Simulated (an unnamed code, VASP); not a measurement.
Two plane-wave programs on Bi2TeSe2

The input INCAR:

```
PREC = Accurate
ENCUT = 520
EDIFF = 1E-6
ISMEAR = 0
SIGMA = 0.02
LREAL = F
LASPH = T
NELM = 100
ALGO = Normal
ISIF = 2
LWAVE = F
LCHARG = T
LELF = T
LVHAR = T
NBANDS = 32
```

Contents of KPOINTS:

```
regular mesh
0
Gamma
  12 12 12
```

POSCAR

```
Bi2TeSe2
1.0
    2.1158631425      1.2215941549      9.6631341639
   -2.1158631425      1.2215941549      9.6631341639
    0.0000000000     -2.4431883097      9.6631341640
Bi Te Se
2 1 2
Direct
    0.4060507033      0.4060507033      0.4060507033
    0.5939492967      0.5939492967      0.5939492967
    0.0000000000      0.0000000000      0.0000000000
    0.2081675755      0.2081675755      0.2081675755
    0.7918324245      0.7918324245      0.7918324245
```

Input for the unnamed code:

```yaml
crystal:
  lattice:
    - [2.1158631425, 1.2215941549, 9.6631341639]
    - [-2.1158631425, 1.2215941549, 9.6631341639]
    - [0.0, -2.4431883097, 9.663134164]
  atoms:
    - { symbol: Bi, position: [0.4060507033, 0.4060507033, 0.4060507033] }
    - { symbol: Bi, position: [0.5939492967, 0.5939492967, 0.5939492967] }
    - { symbol: Te, position: [0.0, 0.0, 0.0] }
    - { symbol: Se, position: [0.2081675755, 0.2081675755, 0.2081675755] }
    - { symbol: Se, position: [0.7918324245, 0.7918324245, 0.7918324245] }
basis:
  ecutwfc: 420
kpoints:
  mp_grid: { grid: [12, 12, 12] }
  band_path:
    path:
      - [[0.0, 0.0, 0.0], [0.5, 0.5, 0.5], [0.82267899, 0.17732101, 0.5]]
      - [[0.5, -0.17732101, 0.17732101], [0.5, 0.0, 0.0], [0.0, 0.0, 0.0], [0.3386605, -0.3386605, 0.0]]
      - [[0.6613395, 0.0, 0.3386605], [0.5, 0.0, 0.5], [0.0, 0.0, 0.0]]
    npoints: 14
hamiltonian:
  xc: lda
scf:
  occupations: { method: gaussian, width: 0.02 }
  n_extra_bands: 12
output:
  forces: true
  stress: true
  eigenvalues: true
  populations: true
  dos: { projected: true, de: 0.02, nscf_kmesh: { grid: [18, 18, 18] } }
  bader: true
```

Alike in both runs: task single point; functional LDA; k mesh 12 × 12 × 12; occupations gaussian, width 0.02 eV; no spin polarisation.

|  | VASP | unnamed code |
| --- | --- | --- |
| version | VASP 6.6.1 | unnamed code |
| potentials or method | VASP PAW LDA potentials, release 64 (Bi_d, Te, Se), cutoff 520 eV | scalar-relativistic, plane waves, PAW |
| valence electrons in the cell | 48 | 78 |

The unnamed code gave:

```
gap on the k mesh at the Fermi level (eV)                     : 0.44
least direct gap on the mesh (eV)                             : 0.44
pressure (GPa)                                                : -1.8
traceless stress, the component that is largest in VASP (GPa) : -0.08
rms of the force components (eV/Å)                            : 0.050
```

Question: Which values does VASP return?

Answer: gap on the k mesh at the Fermi level (eV): 0.44; least direct gap on the mesh (eV): 0.44; pressure (GPa): -1.7; traceless stress, the component that is largest in VASP (GPa): -0.09; rms of the force components (eV/Å): 0.040.

LDA's correlation is that of Perdew and Zunger in VASP and of Perdew and Wang (1992) in the unnamed code. Atom by atom the forces differ by 0.011 eV/Å (rms over components). VASP's potentials hold 48 valence electrons a cell and the unnamed code's 78, so a difference there can come from the potentials and not from the codes.

Spin-orbit coupling is off throughout.

Time and hardware:

- unnamed code: 5.6 min of wall time on 1 thread of an Arm Neoverse V1, started by `dft run input.yaml --threads 1 --pin off --max-ram 2560MiB --backend cpu --events-out ev --progress --plain --runs-dir out`.

Each run was timed once on a host shared with other jobs, which can slow it. A run may also have computed things that aren't shown. The unnamed code was a development build. These times show the scale of the cost.
